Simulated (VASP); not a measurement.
**Al3Si2I: single point with PBE**

Al3Si2I:

```xyz
6
Lattice="4.1546 0.0000 0.0000 -2.0773 3.5980 0.0000 0.0000 0.0000 8.5926" Properties=species:S:1:pos:R:3 pbc="T T T"
Al    0.0000    0.0000   10.0789
Al    2.0773    1.1993    3.5478
Al    0.0000    2.3987    5.4360
Si    0.0000    0.0000    4.8079
Si    0.0000    2.3987    2.4763
I     2.0773    1.1993    8.0348
```

The cell was generated, and may not be a known phase.

```yaml
Program: VASP 6.6.1
Task: single point
Functional: PBE
Potentials_or_basis: VASP PAW PBE potentials, release 64 (Al, Si, I)
Cutoff: 500 eV
k_mesh: 4 × 4 × 2
Occupations: gaussian, width 0.15 eV
Spin: no spin polarisation
```

| Item | Value |
| --- | --- |
| Pressure | -0.2 GPa |
| Largest force | 0.077 eV/Å |
| Band gap on the k mesh | zero (bands 12 and 13 overlap by 1.19 eV) |

Forces in eV/Å, atoms in the order of the input:
```
Al   0.000  0.000  0.010
Al   0.000  0.000  0.000
Al   0.000  0.000  0.020
Si   0.000  0.000 -0.058
Si   0.000  0.000  0.077
I    0.000  0.000 -0.049
```

Stress tensor (GPa, compression positive):
```
 0.05  0.00  0.00
 0.00  0.05  0.00
 0.00  0.00 -0.79
```

Levels at points of the mesh, in eV from the Fermi level:
```tsv
k point	band 10	band 11	band 12	band 13	band 14	band 15
(0.00, 0.00, 0.00)	-0.87	-0.87	-0.19	0.67	0.67	1.45
(0.50, 0.00, 0.00)	-2.58	-1.52	-1.34	-1.00	0.41	0.86
(0.00, 0.00, 0.50)	-1.03	-0.95	-0.95	0.42	0.56	0.56
(0.50, 0.00, 0.50)	-2.71	-2.31	-1.02	-0.16	0.28	2.45
```

Wall time 25 s on 1 thread of Intel Xeon 8481C (shared host), peak memory 0.24 GiB.

Caveat: the k points lie up to 0.44 Å⁻¹ apart, too coarse for converged energies and pressures of a metal; spin-orbit coupling is left out, which moves the levels of the heavy elements.
